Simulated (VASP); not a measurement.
# B (P6/mmm) in VASP: notebook

B is run at these levels: LDA; tasks: relaxation of cell and atoms, single point.

Program: VASP 6.6.1. These are calculated values, not measurements. Logs are shortened: lines on timing, memory, paths and dates and some standing lists are left out, and cuts for length are marked.

## Step 1: The cell of the first run

The structure is hexagonal, space group P6/mmm (No. 191). The conventional cell has a = 1.590 Å, b = 1.590 Å, c = 1.695 Å, α = 90.00°, β = 90.00°, γ = 120.00°. B (site symmetry 6/mmm) has 8 B at 1.59 to 1.70 Å within 2.1 Å.

This isn't the form of B at room conditions, which is rhombohedral.

## Step 2: Relaxation of cell and atoms, LDA, target pressure 330 GPa, at which the enthalpy is minimised

INCAR reads:

```
SYSTEM = B
PREC = Accurate ; ENCUT = 500
EDIFF = 1E-7 ; ISMEAR = -1
SIGMA = 0.08 ; LREAL = .False.
LASPH = .True. ; NELM = 120
ALGO = Normal ; ISIF = 3
LWAVE = .False. ; LCHARG = .False.
GGA = CA ; IBRION = 2
NSW = 32 ; EDIFFG = -0.005
PSTRESS = 3300.0 ; GGA_COMPAT = .False.
NELMIN = 4
```

KPOINTS reads:

```
Automatic mesh
0
Gamma
  25 25 23
  0 0 0
```

POSCAR reads:

```
B
1.0
    1.5899936275      0.0000000000      0.0000000000
   -0.7949968138      1.3769748733      0.0000000000
    0.0000000000      0.0000000000      1.6954392932
B
1
Direct
    0.0000000000      0.0000000000      0.0000000000
```

Potentials or basis: VASP PAW LDA potentials, release 64 (B).

Command:

```sh
$ cat potpaw_LDA.64/B/POTCAR > POTCAR
$ mpirun -np 1 vasp_std > vasp.out
```

OUTCAR:

```text
SYSTEM = B
   PREC = Accurate
   ENCUT = 500
   EDIFF = 1E-7
   ISMEAR = -1
   LREAL = .False.
   LASPH = .True.
   NELM = 120
   ISIF = 3
   GGA = CA
   IBRION = 2
   NSW = 32
   EDIFFG = -0.005
   PSTRESS = 3300.0
   NELMIN = 4

 ion  position               nearest neighbor table
   1  0.000  0.000  0.000-

  LATTYP: Found a hexagonal cell.
 ALAT       =     1.5899936275
 C/A-ratio  =     1.0663182945

  Lattice vectors:

 A1 = (   1.5899936275,   0.0000000000,   0.0000000000)
 A2 = (  -0.7949968138,   1.3769748733,   0.0000000000)
 A3 = (   0.0000000000,   0.0000000000,   1.6954392932)

Analysis of symmetry for initial positions (statically):
=====================================================================
 Subroutine PRICEL returns:
 Original cell was already a primitive cell.

 Routine SETGRP: Setting up the symmetry group for a
 hexagonal supercell.

 Subroutine GETGRP returns: Found 24 space group operations
 (whereof 24 operations were pure point group operations)
 out of a pool of 24 trial point group operations.

The static configuration has the point symmetry D_6h.

Analysis of symmetry for dynamics (positions and initial velocities):
=====================================================================
 Subroutine PRICEL returns:
 Original cell was already a primitive cell.

 Routine SETGRP: Setting up the symmetry group for a
 hexagonal supercell.

 Subroutine GETGRP returns: Found 24 space group operations
 (whereof 24 operations were pure point group operations)
 out of a pool of 24 trial point group operations.

The dynamic configuration has the point symmetry D_6h.

 Subroutine INISYM returns: Found 24 space group operations
 (whereof 24 operations are pure point group operations),
 and found     1 'primitive' translations

----------------------------------------------------------------------------------------

                                     Primitive cell

  volume of cell :       3.7120

  direct lattice vectors                    reciprocal lattice vectors
     1.589993627  0.000000000  0.000000000     0.628933338  0.363114832  0.000000000
    -0.794996814  1.376974873  0.000000000     0.000000000  0.726229664  0.000000000
     0.000000000  0.000000000  1.695439293     0.000000000  0.000000000  0.589817638

[... 87 lines left out ...]
   ISIF   =      3    stress and relaxation
   ISYM   =      2    0-nonsym 1-usesym 2-fastsym
   POTIM  = 0.5000    time-step for ionic-motion
   TEBEG  =    0.0;   TEEND  =   0.0 temperature during run
   PSTRESS= 3300.0 pullay stress
   NELECT =       3.0000    total number of electrons
   NUPDOWN=      -1.0000    fix difference up-down
   EMIN   =  10.00;   EMAX   =-10.00  energy-range for DOS
   EFERMI =   0.00;   METHOD = LEGACY
   ISMEAR =    -1;   SIGMA  =   0.08  broadening in eV -4-tet -1-fermi 0-gaus
   EFERMI_NEDOS =   21; number of points for ismear=-14 and -15
   IALGO  =     38    algorithm
   IMIX   =      4    mixing-type and parameters
     AMIX     =   0.40;   BMIX     =  1.00
     AMIX_MAG =   1.60;   BMIX_MAG =  1.00
  volume/ion in A,a.u.               =       3.71        25.05
  Fermi-wavevector in a.u.,A,eV,Ry     =   1.524921  2.881683 31.638774  2.325384
  Thomas-Fermi vector in A             =   2.633162
   LORBIT       =      0    0 simple, 1 ext, 2 COOP (PROOUT), +10 PAW based schemes
   GGA     = CA    functional components
   LHFCALC =     F    Hartree Fock is set to
   AEXX    =    0.0000 exact exchange contribution
   IVDW    =     0    specifies the selected vdW correction
   LEPSILON=     F    determine dielectric tensor
   LRPA    =     F    only Hartree local field effects (RPA)
 conjugate gradient relaxation of ions
 non-spin polarized calculation
  energy-cutoff  :      500.00
  volume of cell :        3.71
 maximum number of plane-waves:       101
 NGX is ok and might be reduce to    12

--------------------------------------- Ionic step        1  -------------------------------------------

 number of electron       3.0000000 magnetization

 Free energy of the ion-electron system (eV)
  ---------------------------------------------------
  ext. energy  EPLUGINS =         0.00000000
  ---------------------------------------------------
  free energy    TOTEN  =        -4.61414094 eV

  energy without entropy =       -4.60922542  energy(sigma->0) =       -4.61168318

------------------------ aborting loop because EDIFF is reached ----------------------------------------

  FORCE on cell =-STRESS in cart. coord.  units (eV):
  Direction    XX          YY          ZZ          XY          YZ          ZX
  --------------------------------------------------------------------------------------
  -------------------------------------------------------------------------------------
  Total        7.6754929      7.6754929      7.6976423     -0.0000000      0.0000000      0.0000000
  in kB     3312.9372701   3312.9372702   3322.4975270     -0.0000001      0.0000000      0.0000000
  external PRESSURE =      16.1240224 kB  Pullay stress =    3300.0000000 kB
[... 135 lines left out ...]
--------------------------------------- Ionic step        5  -------------------------------------------

 number of electron       3.0000000 magnetization

 Free energy of the ion-electron system (eV)
  ---------------------------------------------------
  ext. energy  EPLUGINS =         0.00000000
  ---------------------------------------------------
  free energy    TOTEN  =        -4.62478892 eV

  energy without entropy =       -4.61989378  energy(sigma->0) =       -4.62234135

 E-fermi :  15.6195     XC(G=0): -15.0181

 val. band max:       15.5883017350   @ k =   0.3200   0.2800   0.3043
 cond. band min:      15.6197468523   @ k =   0.3600   0.1200   0.3478
 fundamental gap:      0.0314451173
 Fermi energy:        15.6195117896

 k-point     1 :       0.0000    0.0000    0.0000
  band No.  band energies     occupation
      1      -7.5764      2.00000
      2      28.0212      0.00000
      3      42.0188      0.00000
      4      44.1547      0.00000
      5      44.1547      0.00000
[... 177 lines left out ...]
 k-point    24 :       0.4400    0.0400    0.0000
  band No.  band energies     occupation
      1       2.3719      2.00000
      2      13.8013      2.00000
      3      32.3958      0.00000
      4      38.8603      0.00000
      5      48.5700      0.00000

 [... further k-points ...]

------------------------ aborting loop because EDIFF is reached ----------------------------------------

  FORCE on cell =-STRESS in cart. coord.  units (eV):
  Direction    XX          YY          ZZ          XY          YZ          ZX
  --------------------------------------------------------------------------------------
  -------------------------------------------------------------------------------------
  Total        7.6559872      7.6559872      7.6560924     -0.0000000      0.0000000      0.0000000
  in kB     3299.9356882   3299.9356884   3299.9810373     -0.0000002      0.0000000      0.0000000
  external PRESSURE =      -0.0491954 kB  Pullay stress =    3300.0000000 kB
[... 20 lines left out ...]
  energy  without entropy=       -4.6198937812  energy(sigma->0) =       -4.62234135

  enthalpy is  TOTEN    =         3.0313475254 eV   P V=        7.6561364421

 reached required accuracy - stopping structural energy minimisation
```

OSZICAR:

```text
N       E                     dE             d eps       ncg     rms          rms(c)
DAV:   1    -0.425396390333E+00   -0.42540E+00   -0.18676E+03  8875   0.490E+02
DAV:   2    -0.479319826929E+01   -0.43678E+01   -0.40330E+01  9605   0.759E+01
DAV:   3    -0.479994008706E+01   -0.67418E-02   -0.67385E-02  9075   0.324E+00
[... 27 lines left out ...]
       N       E                     dE             d eps       ncg     rms          rms(c)
DAV:   1    -0.462478933501E+01   -0.22859E-03   -0.31244E-05  8960   0.509E-02    0.406E-03
DAV:   2    -0.462478903875E+01    0.29626E-06   -0.28260E-07  8480   0.617E-03    0.222E-03
DAV:   3    -0.462478892005E+01    0.11870E-06   -0.20564E-07  6285   0.373E-03    0.885E-05
DAV:   4    -0.462478891673E+01    0.33243E-08   -0.21976E-09  3960   0.630E-04
   5 F= 0.30313475E+01 E0= 0.30337951E+01  d E =-.225351E-05
```

Run time: 19 s. Hardware: 1 thread of Intel Xeon 8481C, shared host; peak memory 0.11 GiB.

What came out:

```
Free energy                                                : -4.6248 eV
Relaxed volume                                             : 3.72 Å³/atom
Relaxed cell                                               : a = 1.590 Å, b = 1.590 Å, c = 1.697 Å, α = 90.00°, β = 90.00°, γ = 120.00°
Space group after relaxing (to 0.1 Å)                      : P6/mmm (No. 191)
Energy change on relaxing (the run minimises the enthalpy) : -10.6 meV/atom
Ionic steps                                                : 5
Pressure after relaxing                                    : 330.0 GPa
Band gap on the k mesh                                     : zero (an odd number of electrons rules out a gap without spin polarisation)
```

The path:
```csv
step,energy change (eV),largest force (eV/Å),pressure (GPa),volume (Å³)
1,0.0000,0.0000,331.61,3.71
2,-0.0412,0.0000,325.21,3.73
3,-0.0110,0.0000,329.91,3.72
4,-0.0104,0.0000,330.06,3.72
5,-0.0106,0.0000,330.00,3.72
```

Final structure:
```
B
1.0
     1.59036    0.00000    0.00000
    -0.79518    1.37729    0.00000
     0.00000    0.00000    1.69701
B
1
Direct
  0.00000 0.00000 0.00000
```

Levels at points of the mesh, in eV from the Fermi level:
```csv
k point,band 1,band 2,band 3,band 4,band 5
"(0.00, 0.00, 0.00)",-23.20,12.40,26.40,28.54,28.54
```

Caveat: the cell is relaxed towards a set pressure, so the run minimises the enthalpy, not the energy; an odd number of electrons without spin polarisation forces a metal; a magnetic or distorted state may lie lower.

## Step 3: Relaxation of cell and atoms, LDA, target pressure 330 GPa, at which the enthalpy is minimised

This run uses another cell than the first one, of 3.56 Å³/atom.

INCAR reads:

```
PREC = Accurate ; ENCUT = 500
EDIFF = 1E-7 ; ISMEAR = -1
SIGMA = 0.08 ; LREAL = F
LASPH = T ; NELM = 120
ALGO = Normal ; ISIF = 3
LWAVE = F ; LCHARG = F
GGA = CA ; IBRION = 2
NSW = 60 ; EDIFFG = -0.005
PSTRESS = 3300.0 ; GGA_COMPAT = F
NELMIN = 4
```

KPOINTS reads:

```
regular mesh
0
Gamma
  25 25 23
```

POSCAR reads:

```
B
1.0
    1.6348283775      0.0000000000      0.0000000000
   -0.8174141888      1.4158029058      0.0000000000
    0.0000000000      0.0000000000      1.5367386749
B
1
Direct
    0.0000000000      0.0000000000      0.0000000000
```

Potentials or basis: VASP PAW LDA potentials, release 64 (B).

Command:

```sh
$ cat potpaw_LDA.64/B/POTCAR > POTCAR
$ mpirun -np 1 vasp_std > vasp.out
```

It took 39 s on 1 thread of Intel Xeon 8481C, shared host; peak memory 0.11 GiB.

It converged, with:

```
Free energy                                                : -4.6254 eV
Relaxed volume                                             : 3.72 Å³/atom
Relaxed cell                                               : a = 1.590 Å, b = 1.590 Å, c = 1.697 Å, α = 90.00°, β = 90.00°, γ = 120.00°
Space group after relaxing (to 0.1 Å)                      : P6/mmm (No. 191)
Energy change on relaxing (the run minimises the enthalpy) : -559.4 meV/atom
Ionic steps                                                : 12
Pressure after relaxing                                    : 330.0 GPa
Band gap on the k mesh                                     : zero (an odd number of electrons rules out a gap without spin polarisation)
```

The path:
| step | energy change (eV) | largest force (eV/Å) | pressure (GPa) | volume (Å³) |
| --- | --- | --- | --- | --- |
| 1 | 0.0000 | 0.0000 | 385.70 | 3.56 |
| 2 | -1.2223 | 0.0000 | 227.88 | 4.16 |
| 3 | -0.7898 | 0.0000 | 291.49 | 3.84 |
| 4 | -0.7560 | 0.0000 | 295.81 | 3.82 |
| 5 | -0.0397 | 0.0000 | 413.98 | 3.50 |
| 6 | -0.5539 | 0.0000 | 330.48 | 3.71 |
| 7 | -0.5456 | 0.0000 | 331.86 | 3.71 |
| 8 | -0.5411 | 0.0000 | 332.61 | 3.71 |
| 9 | -0.5640 | 0.0000 | 329.53 | 3.72 |
| 10 | -0.5536 | 0.0000 | 330.95 | 3.71 |
| 11 | -0.5689 | 0.0000 | 328.43 | 3.72 |
| 12 | -0.5594 | 0.0000 | 330.00 | 3.72 |

Final structure:
```xyz
1
Lattice="1.5903 0.0000 0.0000 -0.7952 1.3773 0.0000 0.0000 0.0000 1.6972" Properties=species:S:1:pos:R:3 pbc="T T T"
B     0.0000    0.0000    0.0000
```

Levels at points of the mesh, in eV from the Fermi level:
| k point | band 1 | band 2 | band 3 | band 4 | band 5 |
| --- | --- | --- | --- | --- | --- |
| (0.00, 0.00, 0.00) | -23.20 | 12.39 | 26.39 | 28.54 | 28.54 |

Caveat: the cell is relaxed towards a set pressure, so the run minimises the enthalpy, not the energy; an odd number of electrons without spin polarisation forces a metal; a magnetic or distorted state may lie lower.

## Step 4: Single point, LDA

INCAR reads:

```
SYSTEM = B
  ALGO = Normal
  EDIFF = 1E-6
  ENCUT = 500
  GGA_COMPAT = .False.
  ISIF = 2
  ISMEAR = -1
  LASPH = .True.
  LCHARG = .False.
  LREAL = .False.
  LWAVE = .False.
  NBANDS = 8
  NELM = 120
  PREC = Accurate
  SIGMA = 0.08
```

KPOINTS reads:

```
k-points
0
Gamma
  25 25 23
  0 0 0
```

POSCAR reads:

```
B
1.0
    1.5899936275      0.0000000000      0.0000000000
   -0.7949968138      1.3769748733      0.0000000000
    0.0000000000      0.0000000000      1.6954392932
B
1
Direct
    0.0000000000      0.0000000000      0.0000000000
```

Command:

```sh
$ cat potpaw_LDA.64/B/POTCAR > POTCAR
$ mpirun -np 1 vasp_std > vasp.out
```

Wall time 6.5 s (1 thread of Intel Xeon (Emerald Rapids), shared host); peak memory 0.12 GiB.

It converged, with:

| Quantity | Value |
| --- | --- |
| Free energy | -4.6141 eV |
| Pressure | 331.6 GPa |
| Band gap on the k mesh | zero (an odd number of electrons rules out a gap without spin polarisation) |

Stress tensor (GPa, compression positive):
```
331.28   0.00   0.00
  0.00 331.28   0.00
  0.00   0.00 332.25
```

Levels at points of the mesh, in eV from the Fermi level:
```tsv
k point	band 1	band 2	band 3	band 4	band 5	band 6
(0.00, 0.00, 0.00)	-23.21	12.46	26.46	28.55	28.55	49.45
```

Caveat: the cell stands under pressure; an odd number of electrons without spin polarisation forces a metal; a magnetic or distorted state may lie lower.

## Step 5: Overview

```tsv
task	cell	gap on the mesh (eV)	pressure (GPa)
relaxation of cell and atoms	relaxed to 330 GPa from a = 1.590, b = 1.590, c = 1.695 Å, angles 90.0, 90.0, 120.0°, 1 atom	none	330.0
relaxation of cell and atoms	relaxed to 330 GPa from a = 1.635, b = 1.635, c = 1.537 Å, angles 90.0, 90.0, 120.0°, 1 atom	none	330.0
single point	a = 1.590, b = 1.590, c = 1.695 Å, angles 90.0, 90.0, 120.0°, 1 atom	none	331.6
```

Alike in all rows: level LDA; potentials or basis VASP PAW LDA potentials, release 64 (B); no spin polarisation; k mesh 25 × 25 × 23; cutoff (eV) 500; smearing fermi-dirac 0.08 eV.

Caveats: an odd number of electrons without spin polarisation forces a metal; a magnetic or distorted state may lie lower; the cell is relaxed towards a set pressure, so the run minimises the enthalpy, not the energy (at least some runs); the cell stands under pressure (at least some runs).

Absolute energies hang on the potentials; compare differences alone.

The gap in the log of VASP goes by the Fermi energy; the results here count the filled bands.